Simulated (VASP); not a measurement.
A run of VASP 6.6.1:

INCAR

```
PREC = Accurate
ENCUT = 400
EDIFF = 1E-6
ISMEAR = -1
SIGMA = 0.02
LREAL = F
LASPH = T
NELM = 120
ALGO = Normal
ISIF = 2
LWAVE = F
LCHARG = T
LDIPOL = T
IDIPOL = 3
DIPOL = 0.5 0.5 0.291
GGA = PE
LELF = T
LVHAR = T
LVACPOTAV = T
NBANDS = 18
GGA_COMPAT = F
NELMDL = -8
```

KPOINTS

```
Automatic mesh
0
Gamma
  6 6 1
```

Contents of POSCAR:

```
HfTeS
1.0
    3.8232239615      0.0000000000      0.0000000000
   -1.9116119807      3.3110090750      0.0000000000
    0.0000000000      0.0000000000     30.8910945856
Hf S Te
1 1 1
Direct
    0.0000000000      0.0000000000      0.2977129322
    0.3333333333      0.6666666667      0.3390188591
    0.6666666667      0.3333333333      0.2373065153
```

Potentials or basis: VASP PAW PBE potentials, release 64 (Hf_pv, S, Te).

The run is started by

```sh
$ cat potpaw_PBE.64/Hf_pv/POTCAR potpaw_PBE.64/S/POTCAR potpaw_PBE.64/Te/POTCAR > POTCAR
$ mpirun -np 1 vasp_std > vasp.out
```

Hardware: 1 thread of Intel Xeon 8481C, with other jobs on the host.

Task: How long does it take, and how much memory?

Result: Run time: 3 min on 1 thread of Intel Xeon 8481C, with other jobs on the host, peak memory 0.4 GiB. Counts: scf iterations 28, k points 7.
